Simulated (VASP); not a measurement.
Write the native input for VASP 6.6.1 that does the following.

```
Task                   : single point
Functional             : PBE
Potentials or basis    : VASP PAW PBE potentials, release 64 (Co, O)
Cutoff                 : 600 eV
k mesh                 : 16 × 16 × 16
Occupations            : gaussian, width 0.1 eV
Spin                   : collinear spin, ferromagnetic start
Starting moments       : [2.75, 0.25] μB
Hubbard terms          : Co d U = 3.32 eV
Dipole correction      : no
Further INCAR settings : ALGO = Normal; EDIFF = 1e-06; NBANDS = 18
```

The structure of CoO lies in POSCAR:

```
CoO
1.0
    0.0000000000      2.1356054008      2.1356054008
    2.1356054008      0.0000000000      2.1356054008
    2.1356054008      2.1356054008      0.0000000000
Co O
1 1
Direct
    0.0000000000      0.0000000000      0.0000000000
    0.5000000000      0.5000000000      0.5000000000
```

The input as run:

INCAR

```
SYSTEM = CoO
PREC = Accurate ; ENCUT = 600
EDIFF = 1E-6 ; ISMEAR = 0
SIGMA = 0.1 ; LREAL = .False.
LASPH = .True. ; NELM = 200
ALGO = Normal ; ISIF = 2
LWAVE = .False. ; LCHARG = .False.
ISPIN = 2 ; MAGMOM = 2.75 0.25
LORBIT = 11 ; LMAXMIX = 4
LDAU = .True. ; LDAUTYPE = 2
LDAUL = 2 -1 ; LDAUU = 3.32 0
LDAUJ = 0 0 ; LDAUPRINT = 1
GGA = PE ; NBANDS = 18
GGA_COMPAT = .False.
```

KPOINTS

```
Automatic mesh
0
Gamma
  16 16 16
  0 0 0
```

Potentials or basis: VASP PAW PBE potentials, release 64 (Co, O).

Command:

```console
$ cat potpaw_PBE.64/Co/POTCAR potpaw_PBE.64/O/POTCAR > POTCAR
$ mpirun -np 1 vasp_std > vasp.out
```

Results of the run:

```json
{"Pressure": "-3.4 GPa", "Band gap on the k mesh": "zero (filled and empty bands overlap)", "Net moment": "3.00 μB per cell", "Site moments": "Co +2.73; O +0.26 μB", "Valence electrons inside the program's atomic spheres": "Co 7.79; O 4.99"}
```

Caveat: the cell stands under tension; a cell with one magnetic atom can't hold antiferromagnetic order, which such compounds often take.

It took 84 s on 1 thread of Intel Xeon 8481C, on a shared host, peak memory 0.22 GiB.
